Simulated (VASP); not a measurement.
# NaAu (Cmcm) in VASP: single point with PBE

Aim: the single point of NaAu with PBE.

Everything below comes from runs of VASP 6.6.1. Logs are shortened: lines on timing, memory, paths and dates and some standing lists are left out, and cuts for length are marked.

**1. The cell of the first run**

The structure is orthorhombic, space group Cmcm (No. 63). The conventional cell has a = 3.816 Å, b = 10.951 Å, c = 4.644 Å, α = 90.00°, β = 90.00°, γ = 90.00°. Na (site symmetry m2m) has 7 Au at 3.05 to 3.11 Å and 8 Na at 3.75 to 3.98 Å within 4.0 Å. Within 3.9 Å of Au (site symmetry m2m) lie 4 Au at 2.83 to 3.82 Å and 7 Na at 3.05 to 3.11 Å.

**2. Single point, PBE**

The input, INCAR:

```
SYSTEM = NaAu
ALGO = Fast ; EDIFF = 1E-6
ENCUT = 520 ; GGA = PE
ISIF = 2 ; ISMEAR = 0
LASPH = .TRUE. ; LCHARG = .FALSE.
LREAL = .FALSE. ; LWAVE = .FALSE.
NBANDS = 26 ; NELM = 60
PREC = Accurate ; SIGMA = 0.1
```

The input, KPOINTS:

```
k-points
0
G
  12 12 10
  0 0 0
```

The input, POSCAR:

```
NaAu
1.0
    1.9080231723     -5.4756808237      0.0000000000
    1.9080231723      5.4756808237      0.0000000000
    0.0000000000      0.0000000000      4.6437511640
Na Au
2 2
Direct
    0.8523309617      0.1476690383      0.7500000000
    0.1476690383      0.8523309617      0.2500000000
    0.5739566503      0.4260433497      0.7500000000
    0.4260433497      0.5739566503      0.2500000000
```

Potentials or basis: VASP PAW PBE potentials, release 64 (Na_pv, Au).

Run with:

```console
$ cat potpaw_PBE.64/Na_pv/POTCAR potpaw_PBE.64/Au/POTCAR > POTCAR
$ mpirun -np 1 vasp_std > vasp.out
```

OUTCAR:

```text
SYSTEM = NaAu
   EDIFF = 1E-6
   ENCUT = 520
   GGA = PE
   ISIF = 2
   ISMEAR = 0
   LASPH = .TRUE.
   LREAL = .FALSE.
   NELM = 60
   PREC = Accurate

 ion  position               nearest neighbor table
   1  0.852  0.148  0.750-   3 3.05   3 3.09   3 3.09   4 3.11   4 3.11   4 3.11   4 3.11
   2  0.148  0.852  0.250-   4 3.05   4 3.09   4 3.09   3 3.11   3 3.11   3 3.11   3 3.11
   3  0.574  0.426  0.750-   4 2.83   4 2.83   1 3.05   1 3.09   1 3.09   2 3.11   2 3.11   2 3.11
                             2 3.11
   4  0.426  0.574  0.250-   3 2.83   3 2.83   2 3.05   2 3.09   2 3.09   1 3.11   1 3.11   1 3.11
                             1 3.11

  LATTYP: Found a base centered orthorhombic cell.
 ALAT       =     3.8160463446
 B/A-ratio  =     2.8698188278
 C/A-ratio  =     1.2169011444

  Lattice vectors:

 A1 = (   1.9080231723,  -5.4756808237,   0.0000000000)
 A2 = (   1.9080231723,   5.4756808237,   0.0000000000)
 A3 = (   0.0000000000,   0.0000000000,   4.6437511640)

Analysis of symmetry for initial positions (statically):
=====================================================================
 Subroutine PRICEL returns:
 Original cell was already a primitive cell.

 Routine SETGRP: Setting up the symmetry group for a
 base centered orthorhombic supercell.

 Subroutine GETGRP returns: Found  8 space group operations
 (whereof  4 operations were pure point group operations)
 out of a pool of  8 trial point group operations.

The static configuration has the point symmetry C_2h.
 The point group associated with its full space group is D_2h.

Analysis of symmetry for dynamics (positions and initial velocities):
=====================================================================
 Subroutine PRICEL returns:
 Original cell was already a primitive cell.

 Routine SETGRP: Setting up the symmetry group for a
 base centered orthorhombic supercell.

 Subroutine GETGRP returns: Found  8 space group operations
 (whereof  4 operations were pure point group operations)
 out of a pool of  8 trial point group operations.

The dynamic configuration has the point symmetry C_2h.
 The point group associated with its full space group is D_2h.

 Subroutine INISYM returns: Found  8 space group operations
 (whereof  4 operations are pure point group operations),
 and found     1 'primitive' translations

----------------------------------------------------------------------------------------

                                     Primitive cell

  volume of cell :      97.0333

  direct lattice vectors                    reciprocal lattice vectors
     1.908023172 -5.475680824  0.000000000     0.262051325 -0.091312846  0.000000000
     1.908023172  5.475680824  0.000000000     0.262051325  0.091312846  0.000000000
     0.000000000  0.000000000  4.643751164     0.000000000  0.000000000  0.215343149

  length of vectors
     5.798588872  5.798588872  4.643751164     0.277504834  0.277504834  0.215343149

  position of ions in fractional coordinates (direct lattice)
     0.852330962  0.147669038  0.750000000
     0.147669038  0.852330962  0.250000000
     0.573956650  0.426043350  0.750000000
     0.426043350  0.573956650  0.250000000

  ion indices of the primitive-cell ions
   primitive index   ion index
                 1           1
                 2           2
                 3           3
                 4           4

----------------------------------------------------------------------------------------

 KPOINTS: k-points

Automatic generation of k-mesh.
 Grid dimensions read from file:
 generate k-points for:   12   12   10

 Generating k-lattice:

  Cartesian coordinates                     Fractional coordinates (reciprocal lattice)
     0.021837610 -0.007609404  0.000000000     0.083333333 -0.000000000  0.000000000
     0.021837610  0.007609404  0.000000000    -0.000000000  0.083333333  0.000000000
     0.000000000  0.000000000  0.021534315     0.000000000  0.000000000  0.100000000

  Length of vectors
     0.023125403  0.023125403  0.021534315

  Shift w.r.t. Gamma in fractional coordinates (k-lattice)
     0.000000000  0.000000000  0.000000000

 Subroutine IBZKPT returns following result:
 ===========================================

 Found    258 irreducible k-points:

 Following reciprocal coordinates:
            Coordinates               Weight
  0.000000  0.000000  0.000000      1.000000
  0.083333  0.000000  0.000000      4.000000
  0.166667 -0.000000  0.000000      4.000000
  0.250000 -0.000000  0.000000      4.000000
  0.333333 -0.000000  0.000000      4.000000
  0.416667  0.000000  0.000000      4.000000
[... 16 lines left out ...]
  0.500000  0.166667  0.000000      4.000000
 -0.416667  0.166667  0.000000      4.000000
 [... further k-points ...]
   k-points           NKPTS =    258   k-points in BZ     NKDIM =    258   number of bands    NBANDS=     26
   number of dos      NEDOS =    301   number of ions     NIONS =      4
   total plane-waves  NPLWV =  82944
   dimension x,y,z NGX =    48 NGY =   48 NGZ =   36
   dimension x,y,z NGXF=    96 NGYF=   96 NGZF=   72
   ions per type =               2   2
   NGX,Y,Z   is equivalent  to a cutoff of  13.76, 13.76, 12.89 a.u.
   NGXF,Y,Z  is equivalent  to a cutoff of  27.52, 27.52, 25.78 a.u.
 SYSTEM =  NaAu
   PREC   = accura    normal or accurate (medium, high low for compatibility)
   ISTART =      0    job   : 0-new  1-cont  2-samecut
   ICHARG =      2    charge: 1-file 2-atom 10-const
   ISPIN  =      1    spin polarized calculation?
   LNONCOLLINEAR =      F non collinear calculations
   LSORBIT =      F    spin-orbit coupling
   LASPH  =      T    aspherical Exc in radial PAW
   ENCUT  =  520.0 eV  38.22 Ry    6.18 a.u.  10.78 10.78  8.63*2*pi/ulx,y,z
   NELM   =     60;   NELMIN=  2; NELMDL= -5     # of ELM steps
   EDIFF  = 0.1E-05   stopping-criterion for ELM
   LREAL  =      F    real-space projection
   EDIFFG = 0.1E-04   stopping-criterion for IOM
   NSW    =      0    number of steps for IOM
   IBRION =     -1    ionic relax: 0-MD 1-quasi-New 2-CG
   NFREE  =      0    steps in history (QN), initial steepest desc. (CG)
   ISIF   =      2    stress and relaxation
   ISYM   =      2    0-nonsym 1-usesym 2-fastsym
   POTIM  = 0.5000    time-step for ionic-motion
   TEBEG  =    0.0;   TEEND  =   0.0 temperature during run
   PSTRESS=    0.0 pullay stress
   NELECT =      36.0000    total number of electrons
   NUPDOWN=      -1.0000    fix difference up-down
   EMIN   =  10.00;   EMAX   =-10.00  energy-range for DOS
   EFERMI =   0.00;   METHOD = LEGACY
   ISMEAR =     0;   SIGMA  =   0.10  broadening in eV -4-tet -1-fermi 0-gaus
   EFERMI_NEDOS =   21; number of points for ismear=-14 and -15
   IALGO  =     68    algorithm
   IMIX   =      4    mixing-type and parameters
     AMIX     =   0.40;   BMIX     =  1.00
     AMIX_MAG =   1.60;   BMIX_MAG =  1.00
  volume/ion in A,a.u.               =      24.26       163.70
  Fermi-wavevector in a.u.,A,eV,Ry     =   1.176347  2.222973 18.827635  1.383792
  Thomas-Fermi vector in A             =   2.312712
   LORBIT       =      0    0 simple, 1 ext, 2 COOP (PROOUT), +10 PAW based schemes
   GGA     = PE    functional components
   LHFCALC =     F    Hartree Fock is set to
   AEXX    =    0.0000 exact exchange contribution
   IVDW    =     0    specifies the selected vdW correction
   LEPSILON=     F    determine dielectric tensor
   LRPA    =     F    only Hartree local field effects (RPA)
 non-spin polarized calculation
 RMM-DIIS sequential band-by-band and
 Gauss-broadening in eV      SIGMA  =   0.10
  energy-cutoff  :      520.00
  volume of cell :       97.03
 maximum number of plane-waves:      2648
 NGX is ok and might be reduce to    48

 number of electron      36.0000006 magnetization

 Free energy of the ion-electron system (eV)
  ---------------------------------------------------
  ext. energy  EPLUGINS =         0.00000000
  ---------------------------------------------------
  free energy    TOTEN  =       -10.11903732 eV

  energy without entropy =      -10.11379922  energy(sigma->0) =      -10.11641827

 E-fermi :   2.8974     XC(G=0):  -8.9885

 val. band max:        2.8916521854   @ k =   0.3333   0.1667   0.3000
 cond. band min:       2.8990844583   @ k =  -0.4167   0.3333   0.3000
 fundamental gap:      0.0074322730
 Fermi energy:         2.8974292072

 k-point     1 :       0.0000    0.0000    0.0000
  band No.  band energies     occupation
      1     -20.8264      2.00000
      2     -20.8221      2.00000
      3     -20.8175      2.00000
      4     -20.8110      2.00000
      5     -20.8081      2.00000
      6     -20.8068      2.00000
[... 18 lines left out ...]
     25      11.4868      0.00000
     26      11.9249      0.00000

 k-point     2 :       0.0833    0.0000    0.0000
  band No.  band energies     occupation
      1     -20.8262      2.00000
      2     -20.8218      2.00000
      3     -20.8188      2.00000
      4     -20.8122      2.00000
      5     -20.8080      2.00000
      6     -20.8070      2.00000
[... 18 lines left out ...]
     25      11.3530      0.00000
     26      12.2351      0.00000

 k-point     3 :       0.1667   -0.0000    0.0000
  band No.  band energies     occupation
      1     -20.8258      2.00000
      2     -20.8221      2.00000
      3     -20.8209      2.00000
      4     -20.8151      2.00000
      5     -20.8080      2.00000
      6     -20.8075      2.00000
[... 572 lines left out ...]
 k-point    23 :       0.5000    0.1667    0.0000
  band No.  band energies     occupation
      1     -20.8318      2.00000
      2     -20.8279      2.00000
      3     -20.8165      2.00000
      4     -20.8163      2.00000
      5     -20.8112      2.00000
      6     -20.8110      2.00000
[... 18 lines left out ...]
     25      10.4000      0.00000
     26      11.2934      0.00000

 k-point    24 :      -0.4167    0.1667    0.0000
  band No.  band energies     occupation
      1     -20.8277      2.00000
      2     -20.8246      2.00000
      3     -20.8182      2.00000
      4     -20.8167      2.00000
      5     -20.8106      2.00000
      6     -20.8097      2.00000
[... 18 lines left out ...]
     25      10.3165      0.00000
     26      12.1382      0.00000

 [... further k-points ...]

------------------------ aborting loop because EDIFF is reached ----------------------------------------

  FORCE on cell =-STRESS in cart. coord.  units (eV):
  Direction    XX          YY          ZZ          XY          YZ          ZX
  --------------------------------------------------------------------------------------
  -------------------------------------------------------------------------------------
  Total        0.0064781     -0.0130204     -0.0054452      0.0000000     -0.0000000      0.0000000
  in kB        0.1069634     -0.2149876     -0.0899090      0.0000000     -0.0000000      0.0000000
  external PRESSURE =      -0.0659777 kB  Pullay stress =       0.0000000 kB

 VOLUME and BASIS-vectors are now :
 -----------------------------------------------------------------------------
  energy-cutoff  :      520.00
  volume of cell :       97.03
      direct lattice vectors                 reciprocal lattice vectors
     1.908023172 -5.475680824  0.000000000     0.262051325 -0.091312846  0.000000000
     1.908023172  5.475680824  0.000000000     0.262051325  0.091312846  0.000000000
     0.000000000  0.000000000  4.643751164     0.000000000  0.000000000  0.215343149

 POSITION                                       TOTAL-FORCE (eV/Angst)
 -----------------------------------------------------------------------------------
      1.90802     -3.85850      3.48281         0.000000     -0.000817     -0.000000
      1.90802      3.85850      1.16094         0.000000      0.000817      0.000000
      1.90802     -0.80993      3.48281         0.000000     -0.003080      0.000000
      1.90802      0.80993      1.16094         0.000000      0.003080     -0.000000
 -----------------------------------------------------------------------------------
    total drift:                                0.000000     -0.000000     -0.000000

  FREE ENERGIE OF THE ION-ELECTRON SYSTEM (eV)
  ---------------------------------------------------
  free  energy   TOTEN  =       -10.1190373153 eV

  energy  without entropy=      -10.1137992226  energy(sigma->0) =      -10.11641827
```

Wall time 15 min (1 thread of Intel Xeon (Emerald Rapids), shared host); peak memory 0.67 GiB.

Results:

```yaml
Free_energy: -10.1190 eV
Pressure: 0.0 GPa
Largest_force: 0.003 eV/Å
Band_gap_on_the_k_mesh: zero (bands 18 and 19 overlap by 1.14 eV)
```

Forces on the atoms (eV/Å):
```
Na   0.000 -0.001  0.000
Na   0.000  0.001  0.000
Au   0.000 -0.003  0.000
Au   0.000  0.003  0.000
```

Caveat: spin-orbit coupling is left out, which moves the levels of the heavy elements.
